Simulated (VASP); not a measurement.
# Li3CaB2 (P1) in VASP: single point with PBE

Aim: the single point of Li3CaB2 with PBE.

All numbers are computed with VASP 6.6.1; they aren't measurements. Logs are shortened: lines on timing, memory, paths and dates and some standing lists are left out, and cuts for length are marked.

### Step 1. The cell of the first run

The typed cell holds 6 atoms: a = 5.456 Å, b = 5.463 Å, c = 2.867 Å, α = 90.03°, β = 90.24°, γ = 120.55°.

### Step 2. Single point, PBE

The input, INCAR:

```
SYSTEM = Li3CaB2
PREC     = Accurate       ! precision mode
ENCUT    = 750            ! plane-wave cutoff, eV
EDIFF    = 1E-6           ! SCF threshold, eV
ISMEAR   = -1             ! smearing method
SIGMA    = 0.1            ! smearing width, eV
LREAL    = .FALSE.        ! projectors in reciprocal space
LASPH    = .TRUE.         ! aspherical terms in the spheres
NELM     = 120            ! most SCF steps
ALGO     = Normal         ! electronic algorithm
ISIF     = 2              ! what is computed and relaxed
LWAVE    = .FALSE.        ! write WAVECAR
LCHARG   = .TRUE.         ! write CHGCAR
GGA      = PE             ! functional
LELF     = .TRUE.         ! ELF
LVHAR    = .TRUE.       
NBANDS   = 22             ! bands
GGA_COMPAT= .FALSE.
```

The input, KPOINTS:

```
Automatic mesh
0
Gamma
  4 4 6
  0.5 0.5 0
```

The input, POSCAR:

```
Li3CaB2
1.0
    5.4555496500     -0.0281565800     -0.0115459000
   -2.7521593700      4.7187124400     -0.0015741200
   -0.0060712000     -0.0044613400      2.8670972600
Li Ca B
3 1 2
Direct
    0.4949850000      0.0007860000      0.9811760000
    0.4828690000      0.4860650000      0.0407940000
    0.9823430000      0.4904910000      0.9908090000
    0.9895280000      0.9990210000      0.4861680000
    0.3395510000      0.6798440000      0.4826950000
    0.6617240000      0.3272060000      0.4700040000
```

Potentials or basis: VASP PAW PBE potentials, release 64 (Li_sv, Ca_sv, B).

On the command line:

```bash
$ cat potpaw_PBE.64/Li_sv/POTCAR potpaw_PBE.64/Ca_sv/POTCAR potpaw_PBE.64/B/POTCAR > POTCAR
$ mpirun -np 1 vasp_std > vasp.out
```

OUTCAR:

```text
SYSTEM = Li3CaB2
   PREC = Accurate
   ENCUT = 750
   EDIFF = 1E-6
   ISMEAR = -1
   LREAL = .FALSE.
   LASPH = .TRUE.
   NELM = 120
   ISIF = 2
   GGA = PE

 ion  position               nearest neighbor table
   1  0.495  0.001  0.981-   6 2.08   5 2.08   5 2.09   6 2.13
   2  0.483  0.486  0.041-   6 2.02   5 2.05   5 2.26   6 2.29
   3  0.982  0.490  0.991-   6 2.04   6 2.12   5 2.19   5 2.23
   4  0.990  0.999  0.486-
   5  0.340  0.680  0.483-   2 2.05   1 2.08   1 2.09   3 2.19   3 2.23   2 2.26
   6  0.662  0.327  0.470-   2 2.02   3 2.04   1 2.08   3 2.12   1 2.13   2 2.29

  LATTYP: Found a triclinic cell.
 ALAT       =     6.1524022036
 B/A-ratio  =     0.4660142598
 C/A-ratio  =     0.8878902366
 COS(alpha) =     0.0005654458
 COS(beta)  =     0.4509649967
 COS(gamma) =     0.4622670462

  Lattice vectors:

 A1 = (   5.4494784500,  -0.0326179200,   2.8555513600)
 A2 = (  -0.0060712000,  -0.0044613400,   2.8670972600)
 A3 = (   2.7521593700,  -4.7187124400,   0.0015741200)

Analysis of symmetry for initial positions (statically):
=====================================================================
 Subroutine PRICEL returns:
 Original cell was already a primitive cell.

 Routine SETGRP: Setting up the symmetry group for a
 triclinic supercell.

 Subroutine GETGRP returns: Found  1 space group operations
 (whereof  1 operations were pure point group operations)
 out of a pool of  2 trial point group operations.

The static configuration has the point symmetry C_1 .

Analysis of symmetry for dynamics (positions and initial velocities):
=====================================================================
 Subroutine PRICEL returns:
 Original cell was already a primitive cell.

 Routine SETGRP: Setting up the symmetry group for a
 triclinic supercell.

 Subroutine GETGRP returns: Found  1 space group operations
 (whereof  1 operations were pure point group operations)
 out of a pool of  2 trial point group operations.

The dynamic configuration has the point symmetry C_1 .

 Subroutine INISYM returns: Found  1 space group operations
 (whereof  1 operations are pure point group operations),
 and found     1 'primitive' translations

----------------------------------------------------------------------------------------

                                     Primitive cell

  volume of cell :      73.5855

  direct lattice vectors                    reciprocal lattice vectors
     5.455549650 -0.028156580 -0.011545900     0.183854198  0.107231991  0.000556177
    -2.752159370  4.718712440 -0.001574120     0.001097759  0.212562589  0.000333082
    -0.006071200 -0.004461340  2.867097260     0.000740990  0.000548530  0.348787242

  length of vectors
     5.455634526  5.462657848  2.867107159     0.212841198  0.212565685  0.348788460

  position of ions in fractional coordinates (direct lattice)
     0.494985000  0.000786000  0.981176000
     0.482869000  0.486065000  0.040794000
     0.982343000  0.490491000  0.990809000
     0.989528000  0.999021000  0.486168000
     0.339551000  0.679844000  0.482695000
     0.661724000  0.327206000  0.470004000

  ion indices of the primitive-cell ions
   primitive index   ion index
                 1           1
                 2           2
                 3           3
                 4           4
                 5           5
                 6           6

----------------------------------------------------------------------------------------

 KPOINTS: Automatic mesh

Automatic generation of k-mesh.
 Grid dimensions read from file:
 generate k-points for:    4    4    6

 Generating k-lattice:

  Cartesian coordinates                     Fractional coordinates (reciprocal lattice)
     0.045963550  0.026807998  0.000139044     0.250000000 -0.000000000  0.000000000
     0.000274440  0.053140647  0.000083271     0.000000000  0.250000000 -0.000000000
     0.000123498  0.000091422  0.058131207     0.000000000  0.000000000  0.166666667

  Length of vectors
     0.053210299  0.053141421  0.058131410

  Shift w.r.t. Gamma in fractional coordinates (k-lattice)
     0.500000000  0.500000000  0.000000000

 Subroutine IBZKPT returns following result:
 ===========================================

 Found     48 irreducible k-points:

 Following reciprocal coordinates:
            Coordinates               Weight
  0.125000  0.125000  0.000000      2.000000
  0.375000  0.125000 -0.000000      2.000000
 -0.375000  0.125000  0.000000      2.000000
 -0.125000  0.125000  0.000000      2.000000
  0.125000  0.375000  0.000000      2.000000
  0.375000  0.375000  0.000000      2.000000
[... 16 lines left out ...]
 -0.375000 -0.125000  0.166667      2.000000
 -0.125000 -0.125000  0.166667      2.000000
 [... further k-points ...]
   k-points           NKPTS =     48   k-points in BZ     NKDIM =     48   number of bands    NBANDS=     22
   number of dos      NEDOS =    301   number of ions     NIONS =      6
   total plane-waves  NPLWV =  70000
   dimension x,y,z NGX =    50 NGY =   50 NGZ =   28
   dimension x,y,z NGXF=   100 NGYF=  100 NGZF=   56
   ions per type =               3   1   2
   NGX,Y,Z   is equivalent  to a cutoff of  15.24, 15.22, 16.24 a.u.
   NGXF,Y,Z  is equivalent  to a cutoff of  30.47, 30.43, 32.47 a.u.
 SYSTEM =  Li3CaB2
   PREC   = accura    normal or accurate (medium, high low for compatibility)
   ISTART =      0    job   : 0-new  1-cont  2-samecut
   ICHARG =      2    charge: 1-file 2-atom 10-const
   ISPIN  =      1    spin polarized calculation?
   LNONCOLLINEAR =      F non collinear calculations
   LSORBIT =      F    spin-orbit coupling
   LASPH  =      T    aspherical Exc in radial PAW
   ENCUT  =  750.0 eV  55.12 Ry    7.42 a.u.  12.18 12.20  6.40*2*pi/ulx,y,z
   NELM   =    120;   NELMIN=  2; NELMDL= -5     # of ELM steps
   EDIFF  = 0.1E-05   stopping-criterion for ELM
   LREAL  =      F    real-space projection
[... 7 lines left out ...]
   TEBEG  =    0.0;   TEEND  =   0.0 temperature during run
   PSTRESS=    0.0 pullay stress
   NELECT =      25.0000    total number of electrons
   NUPDOWN=      -1.0000    fix difference up-down
   EMIN   =  10.00;   EMAX   =-10.00  energy-range for DOS
   EFERMI =   0.00;   METHOD = LEGACY
   ISMEAR =    -1;   SIGMA  =   0.10  broadening in eV -4-tet -1-fermi 0-gaus
   EFERMI_NEDOS =   21; number of points for ismear=-14 and -15
   IALGO  =     38    algorithm
   IMIX   =      4    mixing-type and parameters
     AMIX     =   0.40;   BMIX     =  1.00
     AMIX_MAG =   1.60;   BMIX_MAG =  1.00
  volume/ion in A,a.u.               =      12.26        82.76
  Fermi-wavevector in a.u.,A,eV,Ry     =   1.142328  2.158687 17.754419  1.304913
  Thomas-Fermi vector in A             =   2.279026
   LORBIT       =      0    0 simple, 1 ext, 2 COOP (PROOUT), +10 PAW based schemes
   GGA     = PE    functional components
   LHFCALC =     F    Hartree Fock is set to
   AEXX    =    0.0000 exact exchange contribution
   IVDW    =     0    specifies the selected vdW correction
   LEPSILON=     F    determine dielectric tensor
   LRPA    =     F    only Hartree local field effects (RPA)
 non-spin polarized calculation
  energy-cutoff  :      750.00
  volume of cell :       73.59
 maximum number of plane-waves:      3449
 NGX is ok and might be reduce to    50

 number of electron      25.0000000 magnetization

 Free energy of the ion-electron system (eV)
  ---------------------------------------------------
  ext. energy  EPLUGINS =         0.00000000
  ---------------------------------------------------
  free energy    TOTEN  =       -16.63778475 eV

  energy without entropy =      -16.54260050  energy(sigma->0) =      -16.59019263

 E-fermi :   3.5062     XC(G=0):  -9.6760

 val. band max:        3.4918894426   @ k =  -0.3750  -0.3750   0.3333
 cond. band min:       3.5207868930   @ k =  -0.3750   0.3750   0.5000
 fundamental gap:      0.0288974504
 Fermi energy:         3.5061957920

 k-point     1 :       0.1250    0.1250    0.0000
  band No.  band energies     occupation
      1     -41.0173      2.00000
      2     -40.9427      2.00000
      3     -40.8641      2.00000
      4     -37.8571      2.00000
      5     -18.7697      2.00000
      6     -18.7429      2.00000
[... 14 lines left out ...]
     21       8.8597      0.00000
     22       9.0969      0.00000

 k-point     2 :       0.3750    0.1250   -0.0000
  band No.  band energies     occupation
      1     -41.0151      2.00000
      2     -40.9437      2.00000
      3     -40.8652      2.00000
      4     -37.8573      2.00000
      5     -18.7700      2.00000
      6     -18.7438      2.00000
[... 14 lines left out ...]
     21       9.1010      0.00000
     22       9.2594      0.00000

 k-point     3 :      -0.3750    0.1250    0.0000
  band No.  band energies     occupation
      1     -41.0154      2.00000
      2     -40.9448      2.00000
      3     -40.8639      2.00000
      4     -37.8572      2.00000
      5     -18.7695      2.00000
      6     -18.7438      2.00000
[... 14 lines left out ...]
     21       9.0014      0.00000
     22       9.0560      0.00000
[... 476 lines left out ...]
 k-point    23 :      -0.3750   -0.1250    0.1667
  band No.  band energies     occupation
      1     -41.0110      2.00000
      2     -40.9395      2.00000
      3     -40.8609      2.00000
      4     -37.8127      2.00000
      5     -18.8897      2.00000
      6     -18.7292      2.00000
[... 14 lines left out ...]
     21       8.3967      0.00000
     22      10.5283      0.00000

 k-point    24 :      -0.1250   -0.1250    0.1667
  band No.  band energies     occupation
      1     -41.0131      2.00000
      2     -40.9386      2.00000
      3     -40.8598      2.00000
      4     -37.8125      2.00000
      5     -18.8896      2.00000
      6     -18.7288      2.00000
[... 14 lines left out ...]
     21       8.6631      0.00000
     22      10.4901      0.00000

 [... further k-points ...]

------------------------ aborting loop because EDIFF is reached ----------------------------------------

  FORCE on cell =-STRESS in cart. coord.  units (eV):
  Direction    XX          YY          ZZ          XY          YZ          ZX
  --------------------------------------------------------------------------------------
  -------------------------------------------------------------------------------------
  Total        2.3817372      3.1825448      7.4838985      0.1135290      0.1638008      0.0522981
  in kB       51.8575824     69.2935712    162.9469787      2.4718670      3.5664364      1.1386878
  external PRESSURE =      94.6993774 kB  Pullay stress =       0.0000000 kB

 VOLUME and BASIS-vectors are now :
 -----------------------------------------------------------------------------
  energy-cutoff  :      750.00
  volume of cell :       73.59
      direct lattice vectors                 reciprocal lattice vectors
     5.455549650 -0.028156580 -0.011545900     0.183854198  0.107231991  0.000556177
    -2.752159370  4.718712440 -0.001574120     0.001097759  0.212562589  0.000333082
    -0.006071200 -0.004461340  2.867097260     0.000740990  0.000548530  0.348787242

 POSITION                                       TOTAL-FORCE (eV/Angst)
 -----------------------------------------------------------------------------------
      2.69230     -0.01461      2.80741        -0.077043      0.011661     -0.039918
      1.29634      2.27982      0.11062        -0.016022      0.222791     -1.110929
      4.00330      2.28241      2.82863         0.518367      0.433667     -0.245262
      2.64600      4.68406      1.38089        -0.022607     -0.223419      0.110973
     -0.02153      3.19627      1.37894        -0.322339     -0.244861      0.455053
      2.70669      1.52326      1.33939        -0.080355     -0.199838      0.830082
 -----------------------------------------------------------------------------------
    total drift:                               -0.000127      0.000083      0.000063

  FREE ENERGIE OF THE ION-ELECTRON SYSTEM (eV)
  ---------------------------------------------------
  free  energy   TOTEN  =       -16.6377847499 eV

  energy  without entropy=      -16.5426005007  energy(sigma->0) =      -16.59019263
```

Wall time 4.8 min (1 thread of Intel Xeon 8259CL, shared host); peak memory 0.33 GiB.

Results:

```yaml
Free_energy: -16.6378 eV
Pressure: 9.5 GPa
Largest_force: 1.133 eV/Å
Band_gap_on_the_k_mesh: zero (an odd number of electrons rules out a gap without spin polarisation)
```

Forces in eV/Å, atoms in the order of the input:
```
Li  -0.077  0.012 -0.040
Li  -0.016  0.223 -1.111
Li   0.518  0.434 -0.245
Ca  -0.023 -0.223  0.111
B   -0.322 -0.245  0.455
B   -0.080 -0.200  0.830
```

Levels at points of the mesh, in eV from the Fermi level:
```tsv
k point	band 9	band 10	band 11	band 12	band 13	band 14	band 15	band 16	band 17	band 18
(0.12, 0.12, 0.00)	-6.24	-2.44	-1.76	-1.24	-0.49	0.31	3.39	4.11	4.62	4.76
```

Caveat: the k points lie up to 0.37 Å⁻¹ apart, too coarse for converged energies and pressures of a metal; forces of over 1 eV/Å act on the atoms, so gaps and moduli don't describe the material at rest.

The gap in the log of VASP goes by the Fermi energy; the results here count the filled bands.